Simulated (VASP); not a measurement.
Write the native input for VASP 6.6.1 that does the following.

```yaml
Task: single point
Functional: PBE
Potentials_or_basis: VASP PAW PBE potentials, release 64 (Sn_d, O)
Cutoff: 600 eV
k_mesh: 4 × 4 × 5
Occupations: gaussian, width 0.01 eV
Spin: no spin polarisation
Dipole_correction: no
Further_INCAR_settings: ALGO = Normal; EDIFF = 1e-06; NBANDS = 35
```

The structure of SnO2 lies in POSCAR:

```
SnO2
1.0
    4.7380000000      0.0000000000      0.0000000000
    0.0000000000      4.7380000000      0.0000000000
    0.0000000000      0.0000000000      3.1865000000
Sn O
2 4
Direct
    0.0000000000      0.0000000000      0.0000000000
    0.5000000000      0.5000000000      0.5000000000
    0.3071000000      0.3071000000      0.0000000000
    0.1929000000      0.8071000000      0.5000000000
    0.6929000000      0.6929000000      0.0000000000
    0.8071000000      0.1929000000      0.5000000000
```

The input as run:

INCAR

```
SYSTEM = SnO2
PREC = Accurate ; ENCUT = 600
EDIFF = 1E-6 ; ISMEAR = 0
SIGMA = 0.01 ; LREAL = .FALSE.
LASPH = .TRUE. ; NELM = 120
ALGO = Normal ; ISIF = 2
LWAVE = .FALSE. ; LCHARG = .FALSE.
GGA = PE ; NBANDS = 35
GGA_COMPAT = .FALSE.
```

KPOINTS

```
Automatic mesh
0
G
  4 4 5
  0 0 0
```

Potentials or basis: VASP PAW PBE potentials, release 64 (Sn_d, O).

Command:

```bash
$ cat potpaw_PBE.64/Sn_d/POTCAR potpaw_PBE.64/O/POTCAR > POTCAR
$ mpirun -np 1 vasp_std > vasp.out
```

It gave:

```
Pressure               : 11.6 GPa
Largest force          : 0.293 eV/Å
Band gap on the k mesh : 1.27 eV
```

Caveat: the cell stands under pressure; spin-orbit coupling is left out, which moves the levels of the heavy elements.

Wall time 61 s on 1 thread of Intel Xeon 8481C, with other jobs on the host, peak memory 0.22 GiB.
